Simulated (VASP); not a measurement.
# NaBeH2 (Immm) in VASP: notebook

NaBeH2 is run at these levels: PBE; tasks: single point, relaxation of cell and atoms.

Program: VASP 6.6.1. These are calculated values, not measurements. Logs are shortened: lines on timing, memory, paths and dates and some standing lists are left out, and cuts for length are marked.

### Step 1. The cell of the first run

The structure is orthorhombic, space group Immm (No. 71). Conventional cell: a = 2.310 Å, b = 5.943 Å, c = 6.525 Å, α = 90.00°, β = 90.00°, γ = 90.00°. Na (site symmetry mmm) has 2 H at 2.20 Å and 2 Na at 2.31 Å and 2 Be at 2.97 Å within 3.0 Å. Within 2.1 Å of Be (site symmetry mmm) lie 4 H at 1.57 Å. Within 2.4 Å of H (site symmetry mm2) lie 2 Be at 1.57 Å and 3 H at 2.12 to 2.31 Å and 1 Na at 2.20 Å.

The cell was generated, and may not be a known phase.

### Step 2. Single point, PBE

Input file INCAR:

```
SYSTEM = NaBeH2
ALGO     = Normal         ! electronic algorithm
EDIFF    = 1E-7           ! SCF threshold, eV
ENCUT    = 520            ! plane-wave cutoff, eV
GGA      = PE             ! functional
ISIF     = 2              ! what is computed and relaxed
ISMEAR   = 0              ! smearing method
LASPH    = .True.         ! aspherical terms in the spheres
LCHARG   = .True.         ! write CHGCAR
LELF     = .True.         ! ELF
LREAL    = .False.        ! projectors in reciprocal space
LVHAR    = .True.       
LWAVE    = .False.        ! write WAVECAR
NBANDS   = 14             ! bands
NELM     = 100            ! most SCF steps
PREC     = Accurate       ! precision mode
SIGMA    = 0.1            ! smearing width, eV
```

Input file KPOINTS:

```
k-points
0
Gamma
  22 22 22
  0 0 0
```

Input file POSCAR:

```
NaBeH2
1.0
   -1.1551905960      2.9715722024      3.2626143959
    1.1551905960     -2.9715722024      3.2626143959
    1.1551905960      2.9715722024     -3.2626143959
Na Be H
1 1 2
Direct
    0.0000000000      0.0000000000      0.0000000000
    0.5000000000      0.0000000000      0.5000000000
    0.3376288225      0.3376288225      0.0000000000
    0.6623711775      0.6623711775      0.0000000000
```

Potentials or basis: VASP PAW PBE potentials, release 64 (Na_pv, Be, H).

On the command line:

```
$ cat potpaw_PBE.64/Na_pv/POTCAR potpaw_PBE.64/Be/POTCAR potpaw_PBE.64/H/POTCAR > POTCAR
$ mpirun -np 1 vasp_std > vasp.out
```

OUTCAR:

```text
SYSTEM = NaBeH2
   EDIFF = 1E-7
   ENCUT = 520
   GGA = PE
   ISIF = 2
   ISMEAR = 0
   LASPH = .True.
   LREAL = .False.
   NELM = 100
   PREC = Accurate

 ion  position               nearest neighbor table
   1  0.000  0.000  0.000-
   2  0.500  0.000  0.500-   3 1.57   4 1.57   4 1.57   3 1.57
   3  0.338  0.338  0.000-   2 1.57   2 1.57
   4  0.662  0.662  0.000-   2 1.57   2 1.57

  LATTYP: Found a body centered orthorhombic cell.
 ALAT       =     2.3103811920
 B/A-ratio  =     2.5723652986
 C/A-ratio  =     2.8243083065

  Lattice vectors:

 A1 = (  -1.1551905960,   2.9715722024,   3.2626143959)
 A2 = (   1.1551905960,  -2.9715722024,   3.2626143959)
 A3 = (   1.1551905960,   2.9715722024,  -3.2626143959)

Analysis of symmetry for initial positions (statically):
=====================================================================
 Subroutine PRICEL returns:
 Original cell was already a primitive cell.

 Routine SETGRP: Setting up the symmetry group for a
 body centered orthorhombic supercell.

 Subroutine GETGRP returns: Found  8 space group operations
 (whereof  8 operations were pure point group operations)
 out of a pool of  8 trial point group operations.

The static configuration has the point symmetry D_2h.

Analysis of symmetry for dynamics (positions and initial velocities):
=====================================================================
 Subroutine PRICEL returns:
 Original cell was already a primitive cell.

 Routine SETGRP: Setting up the symmetry group for a
 body centered orthorhombic supercell.

 Subroutine GETGRP returns: Found  8 space group operations
 (whereof  8 operations were pure point group operations)
 out of a pool of  8 trial point group operations.

The dynamic configuration has the point symmetry D_2h.

 Subroutine INISYM returns: Found  8 space group operations
 (whereof  8 operations are pure point group operations),
 and found     1 'primitive' translations

----------------------------------------------------------------------------------------

                                     Primitive cell

  volume of cell :      44.7987

  direct lattice vectors                    reciprocal lattice vectors
    -1.155190596  2.971572202  3.262614396     0.000000000  0.168261097  0.153251331
     1.155190596 -2.971572202  3.262614396     0.432829008  0.000000000  0.153251331
     1.155190596  2.971572202 -3.262614396     0.432829008  0.168261097  0.000000000

  length of vectors
     4.561727673  4.561727673  4.561727673     0.227591229  0.459158928  0.464384267

  position of ions in fractional coordinates (direct lattice)
     0.000000000  0.000000000  0.000000000
     0.500000000  0.000000000  0.500000000
     0.337628823  0.337628823  0.000000000
     0.662371177  0.662371177  0.000000000

  ion indices of the primitive-cell ions
   primitive index   ion index
                 1           1
                 2           2
                 3           3
                 4           4

----------------------------------------------------------------------------------------

 KPOINTS: k-points

Automatic generation of k-mesh.
 Grid dimensions read from file:
 generate k-points for:   22   22   22

 Generating k-lattice:

  Cartesian coordinates                     Fractional coordinates (reciprocal lattice)
     0.000000000  0.007648232  0.006965970     0.045454545 -0.000000000  0.000000000
     0.019674046  0.000000000  0.006965970    -0.000000000  0.045454545  0.000000000
     0.019674046  0.007648232  0.000000000     0.000000000  0.000000000  0.045454545

  Length of vectors
     0.010345056  0.020870860  0.021108376

  Shift w.r.t. Gamma in fractional coordinates (k-lattice)
     0.000000000  0.000000000  0.000000000

 Subroutine IBZKPT returns following result:
 ===========================================

 Found   1530 irreducible k-points:

 Following reciprocal coordinates:
            Coordinates               Weight
  0.000000  0.000000  0.000000      1.000000
  0.045455  0.000000 -0.000000      4.000000
  0.090909  0.000000 -0.000000      4.000000
  0.136364  0.000000 -0.000000      4.000000
  0.181818  0.000000 -0.000000      4.000000
  0.227273  0.000000 -0.000000      4.000000
[... 16 lines left out ...]
  0.454545  0.045455 -0.000000      8.000000
  0.500000  0.045455 -0.000000      8.000000
 [... further k-points ...]
   k-points           NKPTS =   1530   k-points in BZ     NKDIM =   1530   number of bands    NBANDS=     14
   number of dos      NEDOS =    301   number of ions     NIONS =      4
   total plane-waves  NPLWV =  46656
   dimension x,y,z NGX =    36 NGY =   36 NGZ =   36
   dimension x,y,z NGXF=    72 NGYF=   72 NGZF=   72
   ions per type =               1   1   2
   NGX,Y,Z   is equivalent  to a cutoff of  13.12, 13.12, 13.12 a.u.
   NGXF,Y,Z  is equivalent  to a cutoff of  26.24, 26.24, 26.24 a.u.
 SYSTEM =  NaBeH2
   PREC   = accura    normal or accurate (medium, high low for compatibility)
   ISTART =      0    job   : 0-new  1-cont  2-samecut
   ICHARG =      2    charge: 1-file 2-atom 10-const
   ISPIN  =      1    spin polarized calculation?
   LNONCOLLINEAR =      F non collinear calculations
   LSORBIT =      F    spin-orbit coupling
   LASPH  =      T    aspherical Exc in radial PAW
   ENCUT  =  520.0 eV  38.22 Ry    6.18 a.u.   8.48  8.48  8.48*2*pi/ulx,y,z
   NELM   =    100;   NELMIN=  2; NELMDL= -5     # of ELM steps
   EDIFF  = 0.1E-06   stopping-criterion for ELM
   LREAL  =      F    real-space projection
   EDIFFG = 0.1E-05   stopping-criterion for IOM
   NSW    =      0    number of steps for IOM
   IBRION =     -1    ionic relax: 0-MD 1-quasi-New 2-CG
   NFREE  =      0    steps in history (QN), initial steepest desc. (CG)
   ISIF   =      2    stress and relaxation
   ISYM   =      2    0-nonsym 1-usesym 2-fastsym
   POTIM  = 0.5000    time-step for ionic-motion
   TEBEG  =    0.0;   TEEND  =   0.0 temperature during run
   PSTRESS=    0.0 pullay stress
   NELECT =      11.0000    total number of electrons
   NUPDOWN=      -1.0000    fix difference up-down
   EMIN   =  10.00;   EMAX   =-10.00  energy-range for DOS
   EFERMI =   0.00;   METHOD = LEGACY
   ISMEAR =     0;   SIGMA  =   0.10  broadening in eV -4-tet -1-fermi 0-gaus
   EFERMI_NEDOS =   21; number of points for ismear=-14 and -15
   IALGO  =     38    algorithm
   IMIX   =      4    mixing-type and parameters
     AMIX     =   0.40;   BMIX     =  1.00
     AMIX_MAG =   1.60;   BMIX_MAG =  1.00
  volume/ion in A,a.u.               =      11.20        75.58
  Fermi-wavevector in a.u.,A,eV,Ry     =   1.025142  1.937237 14.298569  1.050915
  Thomas-Fermi vector in A             =   2.158966
   LORBIT       =      0    0 simple, 1 ext, 2 COOP (PROOUT), +10 PAW based schemes
   GGA     = PE    functional components
   LHFCALC =     F    Hartree Fock is set to
   AEXX    =    0.0000 exact exchange contribution
   IVDW    =     0    specifies the selected vdW correction
   LEPSILON=     F    determine dielectric tensor
   LRPA    =     F    only Hartree local field effects (RPA)
 non-spin polarized calculation
 Gauss-broadening in eV      SIGMA  =   0.10
  energy-cutoff  :      520.00
  volume of cell :       44.80
 maximum number of plane-waves:      1229
 NGX is ok and might be reduce to    36

 number of electron      11.0000009 magnetization

 Free energy of the ion-electron system (eV)
  ---------------------------------------------------
  ext. energy  EPLUGINS =         0.00000000
  ---------------------------------------------------
  free energy    TOTEN  =       -10.55335724 eV

  energy without entropy =      -10.55141661  energy(sigma->0) =      -10.55238693

 E-fermi :   2.1828     XC(G=0):  -8.2161

 val. band max:        2.1727031284   @ k =  -0.3636  -0.4545   0.3636
 cond. band min:       2.1836487361   @ k =  -0.2727   0.2273   0.0000
 fundamental gap:      0.0109456077
 Fermi energy:         2.1828200823

 k-point     1 :       0.0000    0.0000    0.0000
  band No.  band energies     occupation
      1     -23.8578      2.00000
      2     -23.8477      2.00000
      3     -23.5524      2.00000
      4      -6.9072      2.00000
      5      -3.0586      2.00000
      6       2.0225      1.97660
      7       3.2949      0.00000
      8       5.0423      0.00000
      9       7.6894      0.00000
     10       8.9427      0.00000
     11      11.4453      0.00000
     12      13.4486      0.00000
     13      15.3575      0.00000
     14      19.8637      0.00000

 k-point     2 :       0.0455    0.0000   -0.0000
  band No.  band energies     occupation
      1     -23.8578      2.00000
      2     -23.8478      2.00000
      3     -23.5524      2.00000
      4      -6.8980      2.00000
      5      -3.0738      2.00000
      6       1.9325      1.99960
      7       3.3898      0.00000
      8       5.0948      0.00000
      9       7.5626      0.00000
     10       9.0481      0.00000
     11      11.3763      0.00000
     12      13.5970      0.00000
     13      15.3560      0.00000
     14      19.8511      0.00000
[... 343 lines left out ...]
      1     -23.8569      2.00000
      2     -23.8462      2.00000
      3     -23.5743      2.00000
      4      -6.2792      2.00000
      5      -3.9502      2.00000
      6       0.6920      2.00000
      7       5.2189      0.00000
      8       5.4282      0.00000
      9       6.7936      0.00000
     10      10.3946      0.00000
     11      13.1813      0.00000
     12      14.8937      0.00000
     13      15.4540      0.00000
     14      16.5572      0.00000

 k-point    24 :       0.5000    0.0455   -0.0000
  band No.  band energies     occupation
      1     -23.8569      2.00000
      2     -23.8462      2.00000
      3     -23.5743      2.00000
      4      -6.2787      2.00000
      5      -3.9498      2.00000
      6       0.6790      2.00000
      7       5.2097      0.00000
      8       5.5403      0.00000
      9       6.6964      0.00000
     10      10.4046      0.00000
     11      13.1731      0.00000
     12      14.8933      0.00000
     13      15.2928      0.00000
     14      16.7337      0.00000

 [... further k-points ...]

------------------------ aborting loop because EDIFF is reached ----------------------------------------

  FORCE on cell =-STRESS in cart. coord.  units (eV):
  Direction    XX          YY          ZZ          XY          YZ          ZX
  --------------------------------------------------------------------------------------
  -------------------------------------------------------------------------------------
  Total        0.0097269     -0.0178138     -0.0023400     -0.0000000      0.0000000      0.0000000
  in kB        0.3478712     -0.6370900     -0.0836883     -0.0000000      0.0000000      0.0000000
  external PRESSURE =      -0.1243024 kB  Pullay stress =       0.0000000 kB

 VOLUME and BASIS-vectors are now :
 -----------------------------------------------------------------------------
  energy-cutoff  :      520.00
  volume of cell :       44.80
      direct lattice vectors                 reciprocal lattice vectors
    -1.155190596  2.971572202  3.262614396     0.000000000  0.168261097  0.153251331
     1.155190596 -2.971572202  3.262614396     0.432829008  0.000000000  0.153251331
     1.155190596  2.971572202 -3.262614396     0.432829008  0.168261097  0.000000000

 POSITION                                       TOTAL-FORCE (eV/Angst)
 -----------------------------------------------------------------------------------
      0.00000      0.00000      0.00000        -0.000000     -0.000000     -0.000000
      0.00000      2.97157      0.00000        -0.000000     -0.000000     -0.000000
      0.00000      0.00000      2.20311         0.000000      0.000000     -0.006717
      0.00000      0.00000      4.32212         0.000000     -0.000000      0.006717
 -----------------------------------------------------------------------------------
    total drift:                                0.000000      0.000000     -0.000000

  FREE ENERGIE OF THE ION-ELECTRON SYSTEM (eV)
  ---------------------------------------------------
  free  energy   TOTEN  =       -10.5533572418 eV

  energy  without entropy=      -10.5514166139  energy(sigma->0) =      -10.55238693
```

Run time: 7.2 min. Hardware: 1 thread of Intel Xeon 6975P-C (Granite Rapids), shared host; peak memory 0.96 GiB.

What came out:

```yaml
Free_energy: -10.5534 eV
Pressure: 0.0 GPa
Largest_force: 0.007 eV/Å
Band_gap_on_the_k_mesh: zero (an odd number of electrons rules out a gap without spin polarisation)
```

Forces in eV/Å, atoms in the order of the input:
```
Na   0.000  0.000  0.000
Be   0.000  0.000  0.000
H    0.000  0.000 -0.007
H    0.000  0.000  0.007
```

Stress tensor (GPa, compression positive):
```
 0.03  0.00  0.00
 0.00 -0.06  0.00
 0.00  0.00 -0.01
```

Caveat: an odd number of electrons without spin polarisation forces a metal; a magnetic or distorted state may lie lower.

### Step 3. Single point, PBE

This run uses another cell than the first one, of 9.31 Å³/atom.

Input file INCAR:

```
PREC = Accurate
ENCUT = 520
EDIFF = 1E-6
ISMEAR = 0
SIGMA = 0.1
LREAL = False
LASPH = True
NELM = 100
ALGO = Normal
ISIF = 2
LWAVE = False
LCHARG = True
GGA = PE
LELF = True
LVHAR = True
NBANDS = 14
```

Input file KPOINTS:

```
Automatic mesh
0
Gamma
  6 6 6
```

Input file POSCAR:

```
NaBeH2
1.0
   -1.8424521800      1.9669223800      2.5679789400
    1.8424521800     -1.9669223800      2.5679789400
    1.8424521800      1.9669223800     -2.5679789400
Na Be H
1 1 2
Direct
    0.0000000000      0.0000000000      0.0000000000
    0.0000000000      0.5000000000      0.5000000000
    0.3678074200      0.3678074200      0.0000000000
    0.6321925800      0.6321925800      0.0000000000
```

Potentials or basis: VASP PAW PBE potentials, release 64 (Na_pv, Be, H).

On the command line:

```
$ cat potpaw_PBE.64/Na_pv/POTCAR potpaw_PBE.64/Be/POTCAR potpaw_PBE.64/H/POTCAR > POTCAR
$ mpirun -np 1 vasp_std > vasp.out
```

OUTCAR:

```text
PREC = Accurate
   ENCUT = 520
   EDIFF = 1E-6
   ISMEAR = 0
   LREAL = False
   LASPH = True
   NELM = 100
   ISIF = 2
   GGA = PE

 ion  position               nearest neighbor table
   1  0.000  0.000  0.000-   2 1.84   2 1.84
   2  0.000  0.500  0.500-   1 1.84   1 1.84
   3  0.368  0.368  0.000-
   4  0.632  0.632  0.000-

  LATTYP: Found a body centered orthorhombic cell.
 ALAT       =     3.6849043600
 B/A-ratio  =     1.0675568144
 C/A-ratio  =     1.3937832243

  Lattice vectors:

 A1 = (  -1.8424521800,   1.9669223800,   2.5679789400)
 A2 = (   1.8424521800,  -1.9669223800,   2.5679789400)
 A3 = (   1.8424521800,   1.9669223800,  -2.5679789400)

Analysis of symmetry for initial positions (statically):
=====================================================================
 Subroutine PRICEL returns:
 Original cell was already a primitive cell.

 Routine SETGRP: Setting up the symmetry group for a
 body centered orthorhombic supercell.

[... 183 lines left out ...]
      5       4.8352      0.00000
      6       5.9471      0.00000
      7       5.9757      0.00000
      8       6.9024      0.00000
      9       7.7677      0.00000
     10      10.3250      0.00000
     11      11.2244      0.00000
     12      12.3193      0.00000
     13      14.5817      0.00000
     14      15.3198      0.00000
[... 377 lines left out ...]
      1     -23.1769      2.00000
      2     -22.4584      2.00000
      3     -22.4448      2.00000
      4      -3.8037      2.00000
      5       0.4747      2.00000
      6       1.6680      2.00000
      7       3.7059      0.00000
      8       6.8128      0.00000
      9       9.5847      0.00000
     10      10.6050      0.00000
     11      12.3271      0.00000
     12      15.1462      0.00000
     13      15.4788      0.00000
     14      20.8904      0.00000

 [... further k-points ...]

------------------------ aborting loop because EDIFF is reached ----------------------------------------

  FORCE on cell =-STRESS in cart. coord.  units (eV):
  Direction    XX          YY          ZZ          XY          YZ          ZX
  --------------------------------------------------------------------------------------
  -------------------------------------------------------------------------------------
  Total       16.5933969     -4.6093523      2.5956287      0.0000000      0.0000000      0.0000000
  in kB      714.1854322   -198.3880881    111.7167382      0.0000000      0.0000000      0.0000000
  external PRESSURE =     209.1713608 kB  Pullay stress =       0.0000000 kB

 VOLUME and BASIS-vectors are now :
 -----------------------------------------------------------------------------
  energy-cutoff  :      520.00
  volume of cell :       37.23
      direct lattice vectors                 reciprocal lattice vectors
    -1.842452180  1.966922380  2.567978940     0.000000000  0.254204236  0.194705647
     1.842452180 -1.966922380  2.567978940     0.271377464  0.000000000  0.194705647
     1.842452180  1.966922380 -2.567978940     0.271377464  0.254204236  0.000000000

 POSITION                                       TOTAL-FORCE (eV/Angst)
 -----------------------------------------------------------------------------------
      0.00000      0.00000      0.00000         0.000000     -0.000000     -0.000000
      1.84245      0.00000      0.00000         0.000000     -0.000000      0.000000
      0.00000      0.00000      1.88904         0.000000     -0.000000      0.837964
      0.00000      0.00000      3.24691        -0.000000      0.000000     -0.837964
 -----------------------------------------------------------------------------------
    total drift:                               -0.000000     -0.000000      0.000000

  FREE ENERGIE OF THE ION-ELECTRON SYSTEM (eV)
  ---------------------------------------------------
  free  energy   TOTEN  =        -4.7522630073 eV

  energy  without entropy=       -4.7465461249  energy(sigma->0) =       -4.74940457
```

stdout:

```text
POSCAR found type information on POSCAR NaBeH
 POSCAR found :  3 types and       4 ions
 scaLAPACK will be used
 LDA part: xc-table for (Slater+PW92), standard interpolation
 POSCAR, INCAR and KPOINTS ok, starting setup
 FFT: planning ... GRIDC
 FFT: planning ... GRID_SOFT
 FFT: planning ... GRID
 WAVECAR not read
 entering main loop
```

Run time: 8.9 s. Hardware: 1 thread of Intel Xeon 6975P-C (Granite Rapids), shared host; peak memory 0.16 GiB.

Results:

| Quantity | Value |
| --- | --- |
| Free energy | -4.7523 eV |
| Pressure | 20.9 GPa |
| Largest force | 0.838 eV/Å |
| Band gap on the k mesh | zero (an odd number of electrons rules out a gap without spin polarisation) |

Forces on the atoms (eV/Å):
```
Na   0.000  0.000  0.000
Be   0.000  0.000  0.000
H    0.000  0.000  0.838
H    0.000  0.000 -0.838
```

Caveat: the stress differs along the axes, from -20 to 71 GPa; an odd number of electrons without spin polarisation forces a metal; a magnetic or distorted state may lie lower.

(Part 1 of 2 ends here.)

The gap in the log of VASP goes by the Fermi energy; the results here count the filled bands.